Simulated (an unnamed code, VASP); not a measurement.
# PdPt2Se3: VASP beside the unnamed code

The input INCAR:

```
PREC = Accurate
ENCUT = 600
EDIFF = 1E-7
ISMEAR = 0
SIGMA = 0.1
LREAL = F
LASPH = T
NELM = 60
ALGO = Normal
ISIF = 3
LWAVE = F
LCHARG = F
GGA = PE
IBRION = 2
NSW = 90
EDIFFG = -0.04
```

Contents of KPOINTS:

```
regular mesh
0
Gamma
  4 4 4
```

Contents of POSCAR:

```
PdPt2Se3
1.0
    4.7887340600      0.0000000000      0.0000000000
    0.0000000000      4.7887340600      0.0000000000
    0.0000000000      0.0000000000      6.2535630700
Pd Pt Se
1 2 3
Direct
    0.5000000000      0.5000000000      0.0000000000
    0.0000000000      0.5000000000      0.0000000000
    0.5000000000      0.0000000000      0.0000000000
    0.5000000000      0.5000000000      0.3108296100
    0.5000000000      0.5000000000      0.6891703900
    0.0000000000      0.0000000000      0.0000000000
```

Input for the unnamed code:

```yaml
crystal:
  lattice:
    - [4.78873406, 0.0, 0.0]
    - [0.0, 4.78873406, 0.0]
    - [0.0, 0.0, 6.25356307]
  atoms:
    - { symbol: Pd, position: [0.5, 0.5, 0.0] }
    - { symbol: Pt, position: [0.0, 0.5, 0.0] }
    - { symbol: Pt, position: [0.5, 0.0, 0.0] }
    - { symbol: Se, position: [0.5, 0.5, 0.31082961] }
    - { symbol: Se, position: [0.5, 0.5, 0.68917039] }
    - { symbol: Se, position: [0.0, 0.0, 0.0] }
basis:
  ecutwfc: 420
kpoints:
  mp_grid: { grid: [4, 4, 4] }
hamiltonian:
  xc: pbe
scf:
  occupations: { method: gaussian, width: 0.1 }
  lower_state_search: "off"
output:
  forces: true
  stress: true
  eigenvalues: true
relax:
  adjacent_minimum: "off"
  f_tol: 0.04
  max_steps: 70
  cell: { stress_tol: 0.4 }
```

Alike in both runs: task relaxation of cell and atoms; functional PBE; k mesh 4 × 4 × 4; occupations gaussian, width 0.1 eV; no spin polarisation.

```csv
,VASP,unnamed code
version,VASP 6.6.1,unnamed code
potentials or method,"VASP PAW PBE potentials, release 64 (Pd, Pt, Se), cutoff 600 eV","scalar-relativistic, plane waves, PAW"
valence electrons in the cell,48,102
```

VASP gave:

| Item | Value |
| --- | --- |
| gap on the k mesh at the Fermi level, each at its own relaxed structure (eV) | none |
| relaxed volume (Å³/atom) | 30.71 |
| relaxed length of the cell vector where the two differ most in proportion (Å) | 5.089 |

Problem. Estimate the unnamed code's values.

Solution. gap on the k mesh at the Fermi level, each at its own relaxed structure (eV): none; relaxed volume (Å³/atom): 30.73; relaxed length of the cell vector where the two differ most in proportion (Å): 5.091.

A gap of «none» marks a metal or a gap that the smearing closes. VASP's potentials hold 48 valence electrons a cell and the unnamed code's 102, so a difference there can come from the potentials and not from the codes.

Neither program's run includes spin-orbit coupling. Noted on VASP's run: the volume moved by over 15 %.

Run times:

- unnamed code: 133 s of wall time on 1 thread of an Intel Xeon at 2.7 GHz, started by `dft run input.yaml --threads 1 --pin off --max-ram 2560MiB --backend cpu --events-out ev --progress --plain --runs-dir out`.

Each run was timed once on a shared host, so it is rough. The unnamed code's time covers its whole relaxation, of 9 steps. The unnamed code was a development build. These times show the scale of the cost.
